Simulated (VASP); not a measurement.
# La2O3 (P-3m1) in VASP: single point with PBE

Aim: the single point of La2O3 with PBE.

Everything below comes from runs of VASP 6.6.1. Logs are shortened: lines on timing, memory, paths and dates and some standing lists are left out, and cuts for length are marked.

### 1 The cell of the first run

It takes space group P-3m1 (No. 164, trigonal). The conventional cell has a = 3.928 Å, b = 3.928 Å, c = 6.074 Å, α = 90.00°, β = 90.00°, γ = 120.00°. La (site symmetry 3m) has 7 O at 2.36 to 2.71 Å within 3.1 Å. O (site symmetry -3m) has 6 La at 2.71 Å and 6 O at 3.12 Å within 3.6 Å. O (site symmetry 3m) has 4 La at 2.36 to 2.44 Å and 6 O at 2.89 to 3.12 Å within 3.2 Å.

### 2 Single point, PBE

File INCAR:

```
SYSTEM = La2O3
PREC     = Accurate       ! precision mode
ENCUT    = 600            ! plane-wave cutoff, eV
EDIFF    = 1E-6           ! SCF threshold, eV
ISMEAR   = 0              ! smearing method
SIGMA    = 0.02           ! smearing width, eV
LREAL    = .FALSE.        ! projectors in reciprocal space
LASPH    = .TRUE.         ! aspherical terms in the spheres
NELM     = 200            ! most SCF steps
ALGO     = Normal         ! electronic algorithm
ISIF     = 2              ! what is computed and relaxed
LWAVE    = .FALSE.        ! write WAVECAR
LCHARG   = .TRUE.         ! write CHGCAR
GGA      = PE             ! functional
LELF     = .TRUE.         ! ELF
LVHAR    = .TRUE.       
NBANDS   = 28             ! bands
GGA_COMPAT= .FALSE.      
LMAXMIX  = 6              ! l up to which the mixer works
```

File KPOINTS:

```
regular mesh
0
G
  9 9 4
  0 0 0
```

File POSCAR:

```
La2O3
1.0
    3.9284824991      0.0000000000      0.0000000000
   -1.9642412496      3.4021656426      0.0000000000
    0.0000000000      0.0000000000      6.0742688212
La O
2 3
Direct
    0.3333333333      0.6666666667      0.2450548705
    0.6666666667      0.3333333333      0.7549451295
    0.0000000000      0.0000000000      0.0000000000
    0.3333333333      0.6666666667      0.6467876506
    0.6666666667      0.3333333333      0.3532123494
```

Potentials or basis: VASP PAW PBE potentials, release 64 (La, O).

On the command line:

```
> cat potpaw_PBE.64/La/POTCAR potpaw_PBE.64/O/POTCAR > POTCAR
> mpirun -np 1 vasp_std > vasp.out
```

OUTCAR:

```text
SYSTEM = La2O3
   PREC = Accurate
   ENCUT = 600
   EDIFF = 1E-6
   ISMEAR = 0
   LREAL = .FALSE.
   LASPH = .TRUE.
   NELM = 200
   ISIF = 2
   GGA = PE

 ion  position               nearest neighbor table
   1  0.333  0.667  0.245-   5 2.36   5 2.36   5 2.36   4 2.44   3 2.71   3 2.71   3 2.71
   2  0.667  0.333  0.755-   4 2.36   4 2.36   4 2.36   5 2.44   3 2.71   3 2.71   3 2.71
   3  0.000  0.000  0.000-   1 2.71   2 2.71   2 2.71   1 2.71   2 2.71   1 2.71
   4  0.333  0.667  0.647-   2 2.36   2 2.36   2 2.36   1 2.44
   5  0.667  0.333  0.353-   1 2.36   1 2.36   1 2.36   2 2.44

  LATTYP: Found a hexagonal cell.
 ALAT       =     3.9284824991
 C/A-ratio  =     1.5462125191

  Lattice vectors:

 A1 = (   3.9284824991,   0.0000000000,   0.0000000000)
 A2 = (  -1.9642412496,   3.4021656426,   0.0000000000)
 A3 = (   0.0000000000,   0.0000000000,   6.0742688212)

Analysis of symmetry for initial positions (statically):
=====================================================================
 Subroutine PRICEL returns:
 Original cell was already a primitive cell.

 Routine SETGRP: Setting up the symmetry group for a
 hexagonal supercell.

 Subroutine GETGRP returns: Found 12 space group operations
 (whereof 12 operations were pure point group operations)
 out of a pool of 24 trial point group operations.

The static configuration has the point symmetry D_3d.

Analysis of symmetry for dynamics (positions and initial velocities):
=====================================================================
 Subroutine PRICEL returns:
 Original cell was already a primitive cell.

 Routine SETGRP: Setting up the symmetry group for a
 hexagonal supercell.

 Subroutine GETGRP returns: Found 12 space group operations
 (whereof 12 operations were pure point group operations)
 out of a pool of 24 trial point group operations.

The dynamic configuration has the point symmetry D_3d.

 Subroutine INISYM returns: Found 12 space group operations
 (whereof 12 operations are pure point group operations),
 and found     1 'primitive' translations

----------------------------------------------------------------------------------------

                                     Primitive cell

  volume of cell :      81.1847

  direct lattice vectors                    reciprocal lattice vectors
     3.928482499  0.000000000  0.000000000     0.254551217  0.146965213  0.000000000
    -1.964241250  3.402165643  0.000000000     0.000000000  0.293930427  0.000000000
     0.000000000  0.000000000  6.074268821     0.000000000  0.000000000  0.164628868

  length of vectors
     3.928482499  3.928482499  6.074268821     0.293930427  0.293930427  0.164628868

  position of ions in fractional coordinates (direct lattice)
     0.333333333  0.666666667  0.245054870
     0.666666667  0.333333333  0.754945130
     0.000000000  0.000000000  0.000000000
     0.333333333  0.666666667  0.646787651
     0.666666667  0.333333333  0.353212349

  ion indices of the primitive-cell ions
   primitive index   ion index
                 1           1
                 2           2
                 3           3
                 4           4
                 5           5

----------------------------------------------------------------------------------------

 KPOINTS: regular mesh

Automatic generation of k-mesh.
 Grid dimensions read from file:
 generate k-points for:    9    9    4

 Generating k-lattice:

  Cartesian coordinates                     Fractional coordinates (reciprocal lattice)
     0.028283469  0.016329468  0.000000000     0.111111111 -0.000000000  0.000000000
     0.000000000  0.032658936  0.000000000     0.000000000  0.111111111  0.000000000
     0.000000000  0.000000000  0.041157217     0.000000000  0.000000000  0.250000000

  Length of vectors
     0.032658936  0.032658936  0.041157217

  Shift w.r.t. Gamma in fractional coordinates (k-lattice)
     0.000000000  0.000000000  0.000000000

 Subroutine IBZKPT returns following result:
 ===========================================

 Found     43 irreducible k-points:

 Following reciprocal coordinates:
            Coordinates               Weight
  0.000000  0.000000  0.000000      1.000000
  0.111111  0.000000  0.000000      6.000000
  0.222222  0.000000  0.000000      6.000000
  0.333333  0.000000  0.000000      6.000000
  0.444444  0.000000  0.000000      6.000000
  0.111111  0.111111  0.000000      6.000000
[... 16 lines left out ...]
  0.222222  0.111111  0.250000     12.000000
 -0.111111  0.333333  0.250000     12.000000
 [... further k-points ...]
   k-points           NKPTS =     43   k-points in BZ     NKDIM =     43   number of bands    NBANDS=     28
   number of dos      NEDOS =    301   number of ions     NIONS =      5
   total plane-waves  NPLWV =  51200
   dimension x,y,z NGX =    32 NGY =   32 NGZ =   50
   dimension x,y,z NGXF=    64 NGYF=   64 NGZF=  100
   ions per type =               2   3
   NGX,Y,Z   is equivalent  to a cutoff of  13.54, 13.54, 13.68 a.u.
   NGXF,Y,Z  is equivalent  to a cutoff of  27.08, 27.08, 27.37 a.u.
 SYSTEM =  La2O3
   PREC   = accura    normal or accurate (medium, high low for compatibility)
   ISTART =      0    job   : 0-new  1-cont  2-samecut
   ICHARG =      2    charge: 1-file 2-atom 10-const
   ISPIN  =      1    spin polarized calculation?
   LNONCOLLINEAR =      F non collinear calculations
   LSORBIT =      F    spin-orbit coupling
   LASPH  =      T    aspherical Exc in radial PAW
   ENCUT  =  600.0 eV  44.10 Ry    6.64 a.u.   7.85  7.85 12.13*2*pi/ulx,y,z
   NELM   =    200;   NELMIN=  2; NELMDL= -5     # of ELM steps
   EDIFF  = 0.1E-05   stopping-criterion for ELM
   LREAL  =      F    real-space projection
   EDIFFG = 0.1E-04   stopping-criterion for IOM
   NSW    =      0    number of steps for IOM
   IBRION =     -1    ionic relax: 0-MD 1-quasi-New 2-CG
   NFREE  =      0    steps in history (QN), initial steepest desc. (CG)
   ISIF   =      2    stress and relaxation
   ISYM   =      2    0-nonsym 1-usesym 2-fastsym
   POTIM  = 0.5000    time-step for ionic-motion
   TEBEG  =    0.0;   TEEND  =   0.0 temperature during run
   PSTRESS=    0.0 pullay stress
   NELECT =      40.0000    total number of electrons
   NUPDOWN=      -1.0000    fix difference up-down
   EMIN   =  10.00;   EMAX   =-10.00  energy-range for DOS
   EFERMI =   0.00;   METHOD = LEGACY
   ISMEAR =     0;   SIGMA  =   0.02  broadening in eV -4-tet -1-fermi 0-gaus
   EFERMI_NEDOS =   21; number of points for ismear=-14 and -15
   IALGO  =     38    algorithm
   IMIX   =      4    mixing-type and parameters
     AMIX     =   0.40;   BMIX     =  1.00
     AMIX_MAG =   1.60;   BMIX_MAG =  1.00
  volume/ion in A,a.u.               =      16.24       109.57
  Fermi-wavevector in a.u.,A,eV,Ry     =   1.293015  2.443443 22.747397  1.671887
  Thomas-Fermi vector in A             =   2.424687
   LORBIT       =      0    0 simple, 1 ext, 2 COOP (PROOUT), +10 PAW based schemes
   GGA     = PE    functional components
   LHFCALC =     F    Hartree Fock is set to
   AEXX    =    0.0000 exact exchange contribution
   IVDW    =     0    specifies the selected vdW correction
   LEPSILON=     F    determine dielectric tensor
   LRPA    =     F    only Hartree local field effects (RPA)
 non-spin polarized calculation
 Gauss-broadening in eV      SIGMA  =   0.02
  energy-cutoff  :      600.00
  volume of cell :       81.18
 maximum number of plane-waves:      2728
   NGX = 15   NGY = 15   NGZ = 25

 number of electron      39.9999999 magnetization

 Free energy of the ion-electron system (eV)
  ---------------------------------------------------
  ext. energy  EPLUGINS =         0.00000000
  ---------------------------------------------------
  free energy    TOTEN  =       -41.81645853 eV

  energy without entropy =      -41.81645853  energy(sigma->0) =      -41.81645853

 E-fermi :   6.2088     XC(G=0): -10.5105

 val. band max:        6.0406269690   @ k =   0.4444   0.0000   0.5000
 cond. band min:       9.9259496520   @ k =   0.3333   0.3333   0.0000
 fundamental gap:      3.8853226830
 Fermi energy:         6.2088171279

 k-point     1 :       0.0000    0.0000    0.0000
  band No.  band energies     occupation
      1     -23.7564      2.00000
      2     -23.5007      2.00000
      3     -10.9001      2.00000
      4      -9.6414      2.00000
      5      -9.2177      2.00000
      6      -7.2224      2.00000
[... 20 lines left out ...]
     27      11.4521      0.00000
     28      11.7001      0.00000

 k-point     2 :       0.1111    0.0000    0.0000
  band No.  band energies     occupation
      1     -23.7346      2.00000
      2     -23.4921      2.00000
      3     -10.8951      2.00000
      4      -9.8725      2.00000
      5      -9.3931      2.00000
      6      -7.2738      2.00000
[... 20 lines left out ...]
     27      11.5375      0.00000
     28      11.6916      0.00000

 k-point     3 :       0.2222    0.0000    0.0000
  band No.  band energies     occupation
      1     -23.6767      2.00000
      2     -23.4721      2.00000
      3     -10.9404      2.00000
      4     -10.3629      2.00000
      5      -9.6137      2.00000
      6      -7.3919      2.00000
[... 20 lines left out ...]
     27      11.5719      0.00000
     28      11.6282      0.00000

 k-point     4 :       0.3333    0.0000    0.0000
  band No.  band energies     occupation
      1     -23.6035      2.00000
      2     -23.4552      2.00000
      3     -11.0880      2.00000
      4     -10.8361      2.00000
      5      -9.5721      2.00000
      6      -7.5130      2.00000
[... 578 lines left out ...]
     27      11.4699      0.00000
     28      11.6465      0.00000

 k-point    23 :       0.2222    0.1111    0.2500
  band No.  band energies     occupation
      1     -23.6043      2.00000
      2     -23.4847      2.00000
      3     -11.0781      2.00000
      4     -10.6701      2.00000
      5      -9.5957      2.00000
      6      -7.5022      2.00000
[... 20 lines left out ...]
     27      11.4835      0.00000
     28      11.6302      0.00000

 k-point    24 :      -0.1111    0.3333    0.2500
  band No.  band energies     occupation
      1     -23.6048      2.00000
      2     -23.4842      2.00000
      3     -11.0781      2.00000
      4     -10.7309      2.00000
      5      -9.4407      2.00000
      6      -7.5586      2.00000
[... 20 lines left out ...]
     27      11.4830      0.00000
     28      11.5848      0.00000

 [... further k-points ...]
[... 5 lines left out ...]
  --------------------------------------------------------------------------------------
  -------------------------------------------------------------------------------------
  Total        1.0276323      1.0276323      1.2551087     -0.0000000     -0.0000000      0.0000000
  in kB       20.2802836     20.2802836     24.7695218     -0.0000000     -0.0000000      0.0000000
  external PRESSURE =      21.7766964 kB  Pullay stress =       0.0000000 kB

 VOLUME and BASIS-vectors are now :
 -----------------------------------------------------------------------------
  energy-cutoff  :      600.00
  volume of cell :       81.18
      direct lattice vectors                 reciprocal lattice vectors
     3.928482499  0.000000000  0.000000000     0.254551217  0.146965213  0.000000000
    -1.964241250  3.402165643  0.000000000     0.000000000  0.293930427  0.000000000
     0.000000000  0.000000000  6.074268821     0.000000000  0.000000000  0.164628868

 POSITION                                       TOTAL-FORCE (eV/Angst)
 -----------------------------------------------------------------------------------
     -0.00000      2.26811      1.48853        -0.000000     -0.000000      0.059762
      1.96424      1.13406      4.58574        -0.000000      0.000000     -0.059762
      0.00000      0.00000      0.00000         0.000000      0.000000      0.000000
     -0.00000      2.26811      3.92876         0.000000      0.000000      0.006153
      1.96424      1.13406      2.14551         0.000000     -0.000000     -0.006153
 -----------------------------------------------------------------------------------
    total drift:                                0.000000      0.000000     -0.000000

  FREE ENERGIE OF THE ION-ELECTRON SYSTEM (eV)
  ---------------------------------------------------
  free  energy   TOTEN  =       -41.8164585342 eV

  energy  without entropy=      -41.8164585342  energy(sigma->0) =      -41.81645853
```

Run time: 3.3 min. Hardware: 1 thread of Intel Xeon (Emerald Rapids), shared host; peak memory 0.29 GiB.

What came out:

| Property | Result |
| --- | --- |
| Free energy | -41.8165 eV |
| Pressure | 2.2 GPa |
| Largest force | 0.060 eV/Å |
| Band gap on the k mesh | 3.89 eV (least direct gap 3.98 eV) |

Forces in eV/Å, atoms in the order of the input:
```
La   0.000  0.000  0.060
La   0.000  0.000 -0.060
O    0.000  0.000  0.000
O    0.000  0.000  0.006
O    0.000  0.000 -0.006
```

Caveat: spin-orbit coupling is left out, which moves the levels of the heavy elements. A k mesh can miss the band edges.
